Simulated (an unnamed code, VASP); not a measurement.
**One calculation of CdGeAs2, two programs**

```
Cd Ge As
1.0
    -2.99010    2.99010    5.65191
     2.99010   -2.99010    5.65191
     2.99010    2.99010   -5.65191
Cd Ge As
2 2 4
Direct
  0.25000 0.75000 0.50000
  0.50000 0.50000 0.00000
  0.00000 0.00000 0.00000
  0.75000 0.25000 0.50000
  0.87500 0.34634 0.97134
  0.65366 0.62500 0.52866
  0.37500 0.90366 0.02866
  0.09634 0.12500 0.47134
```

Alike in both runs: task single point; functional LDA; k mesh 6 × 6 × 6; occupations fermi-dirac, width 0.02 eV; no spin polarisation.

|  | VASP | unnamed code |
| --- | --- | --- |
| version | VASP 6.6.1 | unnamed code |
| potentials or method | VASP PAW LDA potentials, release 64 (Cd, Ge_d, As) | plane waves, PAW |
| plane-wave cutoff (eV) | 520 | 420 |
| valence electrons in the cell | 72 | 128 |

|  | VASP | unnamed code | unnamed code less VASP |
| --- | --- | --- | --- |
| pressure (GPa) | -2.2 | -2.5 | -0.31 |
| traceless stress, the component that is largest in VASP (GPa) | 0.23 | 0.24 | +0.013 |
| rms of the force components (eV/Å) | 0.083 | 0.087 | +0.0043 |

LDA's correlation is that of Perdew and Zunger in VASP and of Perdew and Wang (1992) in the unnamed code. Atom by atom the forces differ by 0.004 eV/Å (rms over components). VASP's potentials hold 72 valence electrons a cell and the unnamed code's 128, so a difference there can come from the potentials and not from the codes.

Run times:

- unnamed code: 6.3 s of wall time on 8 threads (processor not recorded), started by `dft run input.yaml --threads 8 --pin off --max-ram 20275MiB --backend cpu --events-out ev --progress --plain --runs-dir out`.

Each time is that of a single run on a shared host, so it is rough. A time includes anything else that the run computed. The unnamed code was a development build. These times show the scale of the cost.
